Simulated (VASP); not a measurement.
# Be3CdTe4 (R3) in VASP: single point with PBE

Aim: the single point of Be3CdTe4 with PBE.

Program: VASP 6.6.1. These are calculated values, not measurements. Logs are shortened: lines on timing, memory, paths and dates and some standing lists are left out, and cuts for length are marked.

**1. The cell of the first run**

It takes space group R3 (No. 146, trigonal). The conventional cell has a = 8.867 Å, b = 8.867 Å, c = 9.949 Å, α = 90.00°, β = 90.00°, γ = 120.00°. Be (site symmetry 1) has 3 Te at 2.38 Å within 3.1 Å. Within 4.0 Å of Cd (site symmetry 3) lie 6 Te at 3.06 to 3.07 Å and 3 Be at 3.40 Å. Te (site symmetry 3) has 3 Be at 2.38 Å within 3.1 Å. Te (site symmetry 1) has 2 Be at 2.38 Å and 2 Cd at 3.06 to 3.07 Å within 3.1 Å.

The cell was generated, and may not be a known phase.

**2. Single point, PBE**

The input, INCAR:

```
SYSTEM = Be3CdTe4
ALGO = Normal ; EDIFF = 1E-6
ENCUT = 600 ; GGA = PE
GGA_COMPAT = .FALSE. ; ISIF = 2
ISMEAR = 0 ; LASPH = .TRUE.
LCHARG = .FALSE. ; LREAL = .FALSE.
LWAVE = .FALSE. ; NBANDS = 31
NELM = 120 ; PREC = Accurate
SIGMA = 0.2
```

The input, KPOINTS:

```
k-points
0
G
  3 3 3
  0 0 0
```

The input, POSCAR:

```
Be3CdTe4
1.0
    4.4337376699      2.5598196355      3.3162669603
   -4.4337376699      2.5598196355      3.3162669603
    0.0000000000     -5.1196392762      3.3162669563
Be Cd Te
3 1 4
Direct
    0.6348575486      0.9119107151      0.0952547617
    0.0952547617      0.6348575486      0.9119107151
    0.9119107151      0.0952547617      0.6348575486
    0.2811643765      0.2811643765      0.2811643765
    0.7602816280      0.7602816280      0.7602816280
    0.2377385655      0.2997983702      0.7785294244
    0.7785294244      0.2377385655      0.2997983702
    0.2997983702      0.7785294244      0.2377385655
```

Potentials or basis: VASP PAW PBE potentials, release 64 (Be, Cd, Te).

Run with:

```bash
$ cat potpaw_PBE.64/Be/POTCAR potpaw_PBE.64/Cd/POTCAR potpaw_PBE.64/Te/POTCAR > POTCAR
$ mpirun -np 1 vasp_std > vasp.out
```

OUTCAR:

```text
SYSTEM = Be3CdTe4
   EDIFF = 1E-6
   ENCUT = 600
   GGA = PE
   ISIF = 2
   ISMEAR = 0
   LASPH = .TRUE.
   LREAL = .FALSE.
   NELM = 120
   PREC = Accurate

 ion  position               nearest neighbor table
   1  0.635  0.912  0.095-   5 2.38   7 2.38   8 2.38
   2  0.095  0.635  0.912-   5 2.38   8 2.38   6 2.38
   3  0.912  0.095  0.635-   5 2.38   6 2.38   7 2.38
   4  0.281  0.281  0.281-   8 3.06   7 3.06   6 3.06   7 3.07   8 3.07   6 3.07
   5  0.760  0.760  0.760-   3 2.38   2 2.38   1 2.38
   6  0.238  0.300  0.779-   3 2.38   2 2.38   4 3.06   4 3.07
   7  0.779  0.238  0.300-   1 2.38   3 2.38   4 3.06   4 3.07
   8  0.300  0.779  0.238-   2 2.38   1 2.38   4 3.06   4 3.07

  LATTYP: Found a trigonal (rhomboedric) cell.
 ALAT       =     6.0998633463
 COS(alpha) =    -0.0566466285

  Lattice vectors:

 A1 = (   4.4337376699,   2.5598196355,   3.3162669603)
 A2 = (  -4.4337376699,   2.5598196355,   3.3162669603)
 A3 = (   0.0000000000,  -5.1196392762,   3.3162669563)

Analysis of symmetry for initial positions (statically):
=====================================================================
 Subroutine PRICEL returns:
 Original cell was already a primitive cell.

 Routine SETGRP: Setting up the symmetry group for a
 trigonal (rhombohedral) supercell.

 Subroutine GETGRP returns: Found  3 space group operations
 (whereof  3 operations were pure point group operations)
 out of a pool of 12 trial point group operations.

The static configuration has the point symmetry C_3 .

Analysis of symmetry for dynamics (positions and initial velocities):
=====================================================================
 Subroutine PRICEL returns:
 Original cell was already a primitive cell.

 Routine SETGRP: Setting up the symmetry group for a
 trigonal (rhombohedral) supercell.

 Subroutine GETGRP returns: Found  3 space group operations
 (whereof  3 operations were pure point group operations)
 out of a pool of 12 trial point group operations.

The dynamic configuration has the point symmetry C_3 .

 Subroutine INISYM returns: Found  3 space group operations
 (whereof  3 operations are pure point group operations),
 and found     1 'primitive' translations

----------------------------------------------------------------------------------------

                                     Primitive cell

  volume of cell :     225.8292

  direct lattice vectors                    reciprocal lattice vectors
     4.433737670  2.559819635  3.316266960     0.112771670  0.065108754  0.100514626
    -4.433737670  2.559819635  3.316266960    -0.112771670  0.065108754  0.100514626
     0.000000000 -5.119639276  3.316266956     0.000000000 -0.130217508  0.100514626

  length of vectors
     6.099863346  6.099863346  6.099863346     0.164498600  0.164498600  0.164498600

  position of ions in fractional coordinates (direct lattice)
     0.634857549  0.911910715  0.095254762
     0.095254762  0.634857549  0.911910715
     0.911910715  0.095254762  0.634857549
     0.281164377  0.281164377  0.281164377
     0.760281628  0.760281628  0.760281628
     0.237738566  0.299798370  0.778529424
     0.778529424  0.237738566  0.299798370
     0.299798370  0.778529424  0.237738566

  ion indices of the primitive-cell ions
   primitive index   ion index
                 1           1
                 2           2
                 3           3
                 4           4
                 5           5
                 6           6
                 7           7
                 8           8

----------------------------------------------------------------------------------------

 KPOINTS: k-points

Automatic generation of k-mesh.
 Grid dimensions read from file:
 generate k-points for:    3    3    3

 Generating k-lattice:

  Cartesian coordinates                     Fractional coordinates (reciprocal lattice)
     0.037590557  0.021702918  0.033504875     0.333333333  0.000000000 -0.000000000
    -0.037590557  0.021702918  0.033504875     0.000000000  0.333333333 -0.000000000
     0.000000000 -0.043405836  0.033504875    -0.000000000 -0.000000000  0.333333333

  Length of vectors
     0.054832867  0.054832867  0.054832867

  Shift w.r.t. Gamma in fractional coordinates (k-lattice)
     0.000000000  0.000000000  0.000000000

 Subroutine IBZKPT returns following result:
 ===========================================

 Found      6 irreducible k-points:

 Following reciprocal coordinates:
            Coordinates               Weight
  0.000000  0.000000  0.000000      1.000000
  0.333333 -0.000000 -0.000000      6.000000
  0.333333  0.333333 -0.000000      6.000000
 -0.333333  0.333333  0.000000      6.000000
  0.333333  0.333333  0.333333      2.000000
 -0.333333  0.333333  0.333333      6.000000
   k-points           NKPTS =      6   k-points in BZ     NKDIM =      6   number of bands    NBANDS=     31
   number of dos      NEDOS =    301   number of ions     NIONS =      8
   total plane-waves  NPLWV = 125000
   dimension x,y,z NGX =    50 NGY =   50 NGZ =   50
   dimension x,y,z NGXF=   100 NGYF=  100 NGZF=  100
   ions per type =               3   1   4
   NGX,Y,Z   is equivalent  to a cutoff of  13.63, 13.63, 13.63 a.u.
   NGXF,Y,Z  is equivalent  to a cutoff of  27.25, 27.25, 27.25 a.u.
 SYSTEM =  Be3CdTe4
   PREC   = accura    normal or accurate (medium, high low for compatibility)
   ISTART =      0    job   : 0-new  1-cont  2-samecut
   ICHARG =      2    charge: 1-file 2-atom 10-const
   ISPIN  =      1    spin polarized calculation?
   LNONCOLLINEAR =      F non collinear calculations
   LSORBIT =      F    spin-orbit coupling
   LASPH  =      T    aspherical Exc in radial PAW
   ENCUT  =  600.0 eV  44.10 Ry    6.64 a.u.  12.18 12.18 12.18*2*pi/ulx,y,z
   NELM   =    120;   NELMIN=  2; NELMDL= -5     # of ELM steps
   EDIFF  = 0.1E-05   stopping-criterion for ELM
   LREAL  =      F    real-space projection
   EDIFFG = 0.1E-04   stopping-criterion for IOM
   NSW    =      0    number of steps for IOM
   IBRION =     -1    ionic relax: 0-MD 1-quasi-New 2-CG
   NFREE  =      0    steps in history (QN), initial steepest desc. (CG)
   ISIF   =      2    stress and relaxation
   ISYM   =      2    0-nonsym 1-usesym 2-fastsym
   POTIM  = 0.5000    time-step for ionic-motion
   TEBEG  =    0.0;   TEEND  =   0.0 temperature during run
   PSTRESS=    0.0 pullay stress
   NELECT =      42.0000    total number of electrons
   NUPDOWN=      -1.0000    fix difference up-down
   EMIN   =  10.00;   EMAX   =-10.00  energy-range for DOS
   EFERMI =   0.00;   METHOD = LEGACY
   ISMEAR =     0;   SIGMA  =   0.20  broadening in eV -4-tet -1-fermi 0-gaus
   EFERMI_NEDOS =   21; number of points for ismear=-14 and -15
   IALGO  =     38    algorithm
   IMIX   =      4    mixing-type and parameters
     AMIX     =   0.40;   BMIX     =  1.00
     AMIX_MAG =   1.60;   BMIX_MAG =  1.00
  volume/ion in A,a.u.               =      28.23       190.50
  Fermi-wavevector in a.u.,A,eV,Ry     =   0.934468  1.765889 11.881029  0.873231
  Thomas-Fermi vector in A             =   2.061276
   LORBIT       =      0    0 simple, 1 ext, 2 COOP (PROOUT), +10 PAW based schemes
   GGA     = PE    functional components
   LHFCALC =     F    Hartree Fock is set to
   AEXX    =    0.0000 exact exchange contribution
   IVDW    =     0    specifies the selected vdW correction
   LEPSILON=     F    determine dielectric tensor
   LRPA    =     F    only Hartree local field effects (RPA)
 non-spin polarized calculation
 Gauss-broadening in eV      SIGMA  =   0.20
  energy-cutoff  :      600.00
  volume of cell :      225.83
 maximum number of plane-waves:      7579
 NGX is ok and might be reduce to    50

 number of electron      41.9999999 magnetization

 Free energy of the ion-electron system (eV)
  ---------------------------------------------------
  ext. energy  EPLUGINS =         0.00000000
  ---------------------------------------------------
  free energy    TOTEN  =       -25.70359264 eV

  energy without entropy =      -25.68497029  energy(sigma->0) =      -25.69428147

 E-fermi :   3.0789     XC(G=0):  -8.4487

 val. band max:        3.0140613487   @ k =   0.0000   0.0000   0.0000
 cond. band min:       4.3422030001   @ k =   0.3333  -0.0000  -0.0000
 fundamental gap:      1.3281416514
 Fermi energy:         3.0789382515

 k-point     1 :       0.0000    0.0000    0.0000
  band No.  band energies     occupation
      1      -8.2718      2.00000
      2      -7.2330      2.00000
      3      -7.2330      2.00000
      4      -7.1699      2.00000
      5      -5.0554      2.00000
      6      -5.0554      2.00000
[... 23 lines left out ...]
     30       8.4662      0.00000
     31       8.5556      0.00000

 k-point     2 :       0.3333   -0.0000   -0.0000
  band No.  band energies     occupation
      1      -8.0451      2.00000
      2      -7.5418      2.00000
      3      -7.1856      2.00000
      4      -7.0729      2.00000
      5      -5.1007      2.00000
      6      -5.0579      2.00000
[... 23 lines left out ...]
     30       8.6736      0.00000
     31       9.1167      0.00000

 k-point     3 :       0.3333    0.3333   -0.0000
  band No.  band energies     occupation
      1      -7.7889      2.00000
      2      -7.6264      2.00000
      3      -7.2703      2.00000
      4      -7.0770      2.00000
      5      -5.1601      2.00000
      6      -5.0630      2.00000
[... 23 lines left out ...]
     30       8.6527      0.00000
     31       8.8411      0.00000

 k-point     4 :      -0.3333    0.3333    0.0000
  band No.  band energies     occupation
      1      -7.9141      2.00000
      2      -7.3922      2.00000
      3      -7.2588      2.00000
      4      -7.1915      2.00000
      5      -5.1388      2.00000
      6      -5.0699      2.00000
[... 23 lines left out ...]
     30       8.3781      0.00000
     31       8.7221      0.00000

 k-point     5 :       0.3333    0.3333    0.3333
  band No.  band energies     occupation
      1      -7.6182      2.00000
      2      -7.5370      2.00000
      3      -7.2933      2.00000
      4      -7.2033      2.00000
      5      -5.1837      2.00000
      6      -5.1365      2.00000
[... 23 lines left out ...]
     30       8.5257      0.00000
     31       8.7055      0.00000

 k-point     6 :      -0.3333    0.3333    0.3333
  band No.  band energies     occupation
      1      -7.7444      2.00000
      2      -7.4506      2.00000
      3      -7.3229      2.00000
      4      -7.1036      2.00000
      5      -5.1596      2.00000
      6      -5.1245      2.00000
[... 23 lines left out ...]
     30       8.2041      0.00000
     31       8.5733      0.00000

------------------------ aborting loop because EDIFF is reached ----------------------------------------

  FORCE on cell =-STRESS in cart. coord.  units (eV):
  Direction    XX          YY          ZZ          XY          YZ          ZX
  --------------------------------------------------------------------------------------
  -------------------------------------------------------------------------------------
  Total        0.7569037      0.7569037      0.7362985      0.0000001      0.0000000     -0.0000000
  in kB        5.3699609      5.3699609      5.2237745      0.0000006      0.0000000     -0.0000000
  external PRESSURE =       5.3212321 kB  Pullay stress =       0.0000000 kB

 VOLUME and BASIS-vectors are now :
 -----------------------------------------------------------------------------
  energy-cutoff  :      600.00
  volume of cell :      225.83
      direct lattice vectors                 reciprocal lattice vectors
     4.433737670  2.559819635  3.316266960     0.112771670  0.065108754  0.100514626
    -4.433737670  2.559819635  3.316266960    -0.112771670  0.065108754  0.100514626
     0.000000000 -5.119639276  3.316266956     0.000000000 -0.130217508  0.100514626

 POSITION                                       TOTAL-FORCE (eV/Angst)
 -----------------------------------------------------------------------------------
     -1.22838      3.47178      5.44539        -0.008225      0.011239      0.011176
     -2.39246     -2.79970      5.44539        -0.005620     -0.012742      0.011176
      3.62084     -0.67208      5.44539         0.013845      0.001504      0.011176
      0.00000     -0.00000      2.79725         0.000000     -0.000000      0.062066
      0.00000     -0.00000      7.56389         0.000000      0.000000     -0.023968
     -0.27516     -2.60979      4.36443         0.055737     -0.006234     -0.023875
      2.39772      1.06660      4.36443        -0.022470      0.051387     -0.023875
     -2.12257      1.54319      4.36443        -0.033268     -0.045153     -0.023875
 -----------------------------------------------------------------------------------
    total drift:                               -0.000000     -0.000000     -0.000122

  FREE ENERGIE OF THE ION-ELECTRON SYSTEM (eV)
  ---------------------------------------------------
  free  energy   TOTEN  =       -25.7035926384 eV

  energy  without entropy=      -25.6849702942  energy(sigma->0) =      -25.69428147
```

Run time: 67 s. Hardware: 1 thread of Intel Xeon 8481C, shared host; peak memory 0.37 GiB.

Results:

- Free energy: -25.7036 eV
- Pressure: 0.5 GPa
- Largest force: 0.062 eV/Å
- Band gap on the k mesh: 0.15 eV (least direct gap 0.47 eV)

Forces in eV/Å, atoms in the order of the input:
```
Be  -0.008  0.011  0.011
Be  -0.006 -0.013  0.011
Be   0.014  0.002  0.011
Cd   0.000  0.000  0.062
Te   0.000  0.000 -0.024
Te   0.056 -0.006 -0.024
Te  -0.022  0.051 -0.024
Te  -0.033 -0.045 -0.024
```

Caveat: the smearing spreads over this small gap; semilocal functionals underestimate gaps, and a narrow one can read as zero; spin-orbit coupling is left out, which moves the levels of the heavy elements. A k mesh can miss the band edges.

The gap in the log of VASP goes by the Fermi energy; the results here count the filled bands.